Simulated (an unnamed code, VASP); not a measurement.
**SnO2: VASP beside the unnamed code**

```xyz
12
Lattice="5.1753 0.1035 0.0000 0.1035 5.1753 0.0000 0.0000 0.0000 5.1753" Properties=species:S:1:pos:R:3 pbc="T T T"
Sn    0.0000    0.0000    0.0000
Sn    2.5876    0.0518    2.5876
Sn    2.6394    2.6394    0.0000
Sn    0.0518    2.5876    2.5876
O     3.5082    4.4100    0.8337
O     4.3582    0.9206    3.4214
O     0.9022    3.4380    4.3415
O     1.7890    1.7890    1.7539
O     3.4898    3.4898    3.4214
O     4.3766    1.8407    0.8337
O     0.9206    4.3582    1.7539
O     1.7706    0.8688    4.3415
```

Alike in both runs: task relaxation of the atoms; functional PBE; k mesh 4 × 4 × 4; occupations fermi-dirac, width 0.05 eV; no spin polarisation.

```csv
,VASP,unnamed code
version,VASP 6.6.1,unnamed code
potentials or method,"VASP PAW PBE potentials, release 64 (Sn_d, O)",unnamed-code PAW
plane-wave cutoff (eV),520,420
valence electrons in the cell,104,104
```

The unnamed code gave:

| Item | Value |
| --- | --- |
| gap on the k mesh at the Fermi level, each at its own relaxed structure (eV) | 0.50 |

Q: Which values does VASP return?

A: gap on the k mesh at the Fermi level, each at its own relaxed structure (eV): 0.49.

Run times:

|  | VASP | unnamed code |
| --- | --- | --- |
| wall time | not given | 22 s |
| run on | 4 cores (one MPI rank each) | 4 threads |
| processor | Intel Xeon Platinum 8375C (Ice Lake) | Arm Neoverse N1 |
| launch command | `mpirun -np 4 vasp_std > vasp.out` | `dft run input.yaml --threads 4 --pin off --max-ram 11264MiB --backend cpu --events-out ev --progress --plain --runs-dir out` |

Each run was timed once on a host shared with other jobs, which can slow it. The unnamed code's time covers its whole relaxation, of 3 steps. The unnamed code was a development build. These times show the scale of the cost.
